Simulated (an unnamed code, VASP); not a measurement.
# KRbF2 in VASP and in the unnamed code

```
K Rb F
1.0
     1.93283    1.11592    6.34523
    -1.93283    1.11592    6.34523
     0.00000   -2.23184    6.34523
K Rb F
1 1 2
Direct
  0.00000 0.00000 0.00000
  0.50000 0.50000 0.50000
  0.25488 0.25488 0.25488
  0.74512 0.74512 0.74512
```

Alike in both runs: task single point; functional PBE; k mesh 8 × 8 × 8; no spin polarisation.

|  | VASP | unnamed code |
| --- | --- | --- |
| version | VASP 6.6.1 | unnamed code |
| potentials or method | VASP PAW PBE potentials, release 64 (K_sv, Rb_sv, F) | plane waves, PAW |
| plane-wave cutoff (eV) | 520 | 420 |
| occupations | gaussian, width 0.01 eV | fixed |
| valence electrons in the cell | 32 | 32 |

|  | VASP | unnamed code | unnamed code less VASP |
| --- | --- | --- | --- |
| gap on the k mesh at the Fermi level (eV) | 5.98 | 6.00 | +0.017 |
| pressure (GPa) | 1.8 | 1.8 | -0.02 |
| rms of the force components (eV/Å) | 0.010 | 0.008 | -0.0015 |

Atom by atom the forces differ by 0.001 eV/Å (rms over components).

How long it took:

|  | VASP | unnamed code |
| --- | --- | --- |
| wall time | not given | 3.7 s |
| run on | 1 core | 2 threads |
| processor | Intel Xeon Platinum 8488C (Sapphire Rapids) | Arm Neoverse V1 |
| launch command | `mpirun -np 1 vasp_std > vasp.out` | `dft run input.yaml --threads 2 --pin off --max-ram 2764MiB --backend cpu --events-out ev --progress --plain --runs-dir out` |

Each time is that of a single run on a host shared with other jobs, which can slow it. A time includes anything else that the run computed. The unnamed code was a development build.
